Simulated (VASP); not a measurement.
Here is a VASP 6.6.1 calculation.

Contents of INCAR:

```
SYSTEM = MgPtC4N4
PREC = Accurate
ENCUT = 600
EDIFF = 1E-6
ISMEAR = 0
SIGMA = 0.1
LREAL = .FALSE.
LASPH = .TRUE.
NELM = 120
ALGO = Normal
ISIF = 2
LWAVE = .FALSE.
LCHARG = .FALSE.
GGA = PE
NBANDS = 35
GGA_COMPAT = .FALSE.
```

Contents of KPOINTS:

```
Automatic mesh
0
G
  4 4 4
  0 0 0
```

The input POSCAR:

```
MgPtC4N4
1.0
    5.9553680300      0.0000000000      0.0000000000
    0.0000000000      5.9553680300      0.0000000000
    0.0000000000      0.0000000000      5.9553680300
Mg Pt C N
1 1 4 4
Direct
    0.0000000000      0.0000000000      0.0000000000
    0.5000000000      0.5000000000      0.5000000000
    0.1919534700      0.1919534700      0.1919534700
    0.1919534700      0.8080465300      0.8080465300
    0.8080465300      0.1919534700      0.8080465300
    0.8080465300      0.8080465300      0.1919534700
    0.3053805100      0.3053805100      0.3053805100
    0.3053805100      0.6946194900      0.6946194900
    0.6946194900      0.3053805100      0.6946194900
    0.6946194900      0.6946194900      0.3053805100
```

Potentials or basis: VASP PAW PBE potentials, release 64 (Mg, Pt, C, N).

Command:

```sh
$ cat potpaw_PBE.64/Mg/POTCAR potpaw_PBE.64/Pt/POTCAR potpaw_PBE.64/C/POTCAR potpaw_PBE.64/N/POTCAR > POTCAR
$ mpirun -np 1 vasp_std > vasp.out
```

Task: Estimate the band gap on the k mesh.

Result: Zero (bands 24 and 25 overlap by 0.31 eV).

Task: What does it give for the pressure?

Result: 6.1 GPa.

Task: Estimate the largest force.

Result: 1.614 eV/Å.

Forces in eV/Å, atoms in the order of the input:
```
Mg   0.000  0.000  0.000
Pt   0.000  0.000  0.000
C    0.932  0.932  0.932
C    0.932 -0.932 -0.932
C   -0.932  0.932 -0.932
C   -0.932 -0.932  0.932
N    0.021  0.021  0.021
N    0.021 -0.021 -0.021
N   -0.021  0.021 -0.021
N   -0.021 -0.021  0.021
```

Caveat: the cell stands under pressure; spin-orbit coupling is left out, which moves the levels of the heavy elements; forces of over 1 eV/Å act on the atoms, so gaps and moduli don't describe the material at rest.

Run time: the PBE single point behind this (10 atoms in its input) took 1.7 min (wall time) on one MPI rank of Intel Xeon 8481C. The host was shared with other jobs, which can slow a run.
